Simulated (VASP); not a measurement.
Crystal: CdTe.

```xyz
2
Lattice="0.0000 3.2050 3.2050 3.2050 0.0000 3.2050 3.2050 3.2050 0.0000" Properties=species:S:1:pos:R:3 pbc="T T T"
Cd    0.0000    0.0000    0.0000
Te    1.6025    1.6025    1.6025
```

- Program: VASP 6.6.1
- Task: relaxation of cell and atoms
- Functional: PBE
- Potentials or basis: VASP PAW PBE potentials, release 64 (Cd, Te)
- Cutoff: 500 eV
- k mesh: 8 × 8 × 8
- Occupations: gaussian, width 0.01 eV
- Spin: no spin polarisation

At the start: pressure 4.4 GPa; volume 32.92 Å³/atom.

Problem. How do energy, volume and symmetry change on relaxing?

Solution. Over 6 steps the energy falls by 42.2 meV/atom and the volume is 36.30 Å³/atom (+10.3 %); space group F-43m (No. 216, to 0.1 Å) before and after.

The path:
```tsv
step	energy change (eV)	largest force (eV/Å)	pressure (GPa)	volume (Å³)
1	0.0000	0.0000	4.39	65.84
2	-0.0773	0.0000	-1.01	74.82
3	-0.0845	0.0000	0.02	72.57
4	-0.0845	0.0000	-0.05	72.70
5	-0.0845	0.0000	0.01	72.59
6	-0.0845	0.0000	0.00	72.60
```

Final structure:
```
Cd Te
1.0
     0.00000    3.31108    3.31108
     3.31108    0.00000    3.31108
     3.31108    3.31108    0.00000
Cd Te
1 1
Direct
  0.00000 0.00000 0.00000
  0.25000 0.25000 0.25000
```

Cost: the PBE cell relaxation behind this (2 atoms in its input) took 3 min of wall time on one MPI rank of Intel Xeon (Emerald Rapids). Command: `mpirun -np 1 vasp_std > vasp.out`. The host was shared, so the time is rough.
